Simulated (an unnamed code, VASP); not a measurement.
Two plane-wave programs on CuAu

The input INCAR:

```
PREC = Accurate
ENCUT = 600
EDIFF = 1E-6
ISMEAR = 0
SIGMA = 0.15
LREAL = F
LASPH = T
NELM = 120
ALGO = Normal
ISIF = 2
LWAVE = F
LCHARG = F
GGA = PS
NBANDS = 18
GGA_COMPAT = F
```

KPOINTS

```
Automatic mesh
0
Gamma
  18 18 14
```

File POSCAR:

```
CuAu
1.0
    2.8000000000      0.0000000000      0.0000000000
    0.0000000000      2.8000000000      0.0000000000
    0.0000000000      0.0000000000      3.6700000000
Cu Au
1 1
Direct
    0.5000000000      0.5000000000      0.5000000000
    0.0000000000      0.0000000000     -0.0408719346
```

Input for the unnamed code:

```yaml
crystal:
  lattice:
    - [2.8, 0.0, 0.0]
    - [0.0, 2.8, 0.0]
    - [0.0, 0.0, 3.67]
  atoms:
    - { symbol: Cu, position: [0.5, 0.5, 0.5] }
    - { symbol: Au, position: [0.0, 0.0, -0.0408719346] }
basis:
  ecutwfc: 420
kpoints:
  mp_grid: { grid: [18, 18, 14] }
hamiltonian:
  xc: pbesol
scf:
  occupations: { method: gaussian, width: 0.15 }
output:
  forces: true
  stress: true
  eigenvalues: true
```

Alike in both runs: task single point; functional PBEsol; k mesh 18 × 18 × 14; occupations gaussian, width 0.15 eV; no spin polarisation.

|  | VASP | unnamed code |
| --- | --- | --- |
| version | VASP 6.6.1 | unnamed code |
| potentials or method | VASP PAW PBE potentials, release 64 (Cu, Au) | scalar-relativistic, plane waves, PAW |
| plane-wave cutoff (eV) | 600 | 420 |
| valence electrons in the cell | 22 | 38 |

|  | VASP | unnamed code | unnamed code less VASP |
| --- | --- | --- | --- |
| gap on the k mesh at the Fermi level (eV) | none | none | - |
| pressure (GPa) | 0.2 | 0.2 | -0.03 |
| traceless stress, the component that is largest in VASP (GPa) | -0.83 | -0.88 | -0.051 |
| rms of the force components (eV/Å) | 0.598 | 0.599 | +0.0004 |

VASP's potentials were made for PBE, not for PBEsol. Atom by atom the forces differ by 0.000 eV/Å (rms over components). A gap of «none» marks a metal or a gap that the smearing closes. VASP's potentials hold 22 valence electrons a cell and the unnamed code's 38, so a difference there can come from the potentials and not from the codes.

Neither program's run includes spin-orbit coupling.

Run times:

- unnamed code: 25 s of wall time on 1 thread of an Arm Neoverse V1, started by `dft run input.yaml --threads 1 --pin off --max-ram 2560MiB --backend cpu --events-out ev --progress --plain --runs-dir out`.

Each run was timed once on a shared host, so it is rough. A time includes anything else that the run computed. The unnamed code was a development build. These times show the scale of the cost.
